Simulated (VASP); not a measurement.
## Ti2B3: single point with PBE

Crystal: Ti2B3.

```
CELL_PARAMETERS angstrom
4.21617 0.00000 0.00000
0.00000 4.21617 0.00000
0.00000 0.00000 4.64302
ATOMIC_POSITIONS crystal
Ti 0.00000 0.50000 0.50000
Ti 0.50000 0.00000 0.50000
B 0.50000 0.50000 0.00000
B 0.50000 0.50000 0.33182
B 0.50000 0.50000 0.66818
```

The cell was generated, and may not be a known phase.

```
Program                : VASP 6.6.1
Task                   : single point
Functional             : PBE
Potentials or basis    : VASP PAW PBE potentials, release 64 (Ti_sv, B)
Cutoff                 : 520 eV
k mesh                 : 10 × 10 × 8
Occupations            : gaussian, width 0.1 eV
Spin                   : no spin polarisation
Dipole correction      : no
Further INCAR settings : ALGO = Normal; EDIFF = 1e-06; NBANDS = 24
```

```
Pressure               : 0.0 GPa
Largest force          : 0.023 eV/Å
Band gap on the k mesh : zero (an odd number of electrons rules out a gap without spin polarisation)
```

Forces in eV/Å, atoms in the order of the input:
```
Ti   0.000  0.000  0.000
Ti   0.000  0.000  0.000
B    0.000  0.000  0.000
B    0.000  0.000 -0.023
B    0.000  0.000  0.023
```

Levels at points of the mesh, in eV from the Fermi level:
```csv
k point,band 13,band 14,band 15,band 16,band 17,band 18,band 19,band 20,band 21,band 22
"(0.00, 0.00, 0.00)",-2.58,-1.96,-1.33,-1.33,-1.03,0.98,1.04,1.47,1.47,2.07
"(0.50, 0.00, 0.00)",-3.06,-0.99,-0.84,-0.25,-0.05,0.20,1.00,1.04,1.34,1.61
"(0.50, 0.50, 0.00)",-4.99,-0.63,-0.63,-0.22,0.42,0.59,0.59,1.23,1.51,1.91
"(0.00, 0.00, 0.50)",-2.55,-1.77,-1.26,-1.26,-1.01,1.38,1.38,1.56,1.66,2.07
"(0.50, 0.00, 0.50)",-2.62,-2.25,-2.24,-0.47,0.26,0.73,0.86,1.05,1.21,1.30
"(0.50, 0.50, 0.50)",-3.69,-1.89,-1.89,-0.70,0.30,0.52,0.52,1.19,1.19,1.25
```

It took 77 s on 1 thread of Intel(R) Xeon(R) 6975P-C (Granite Rapids) (shared host), peak memory 0.3 GiB.

Caveat: an odd number of electrons without spin polarisation forces a metal; a magnetic or distorted state may lie lower.
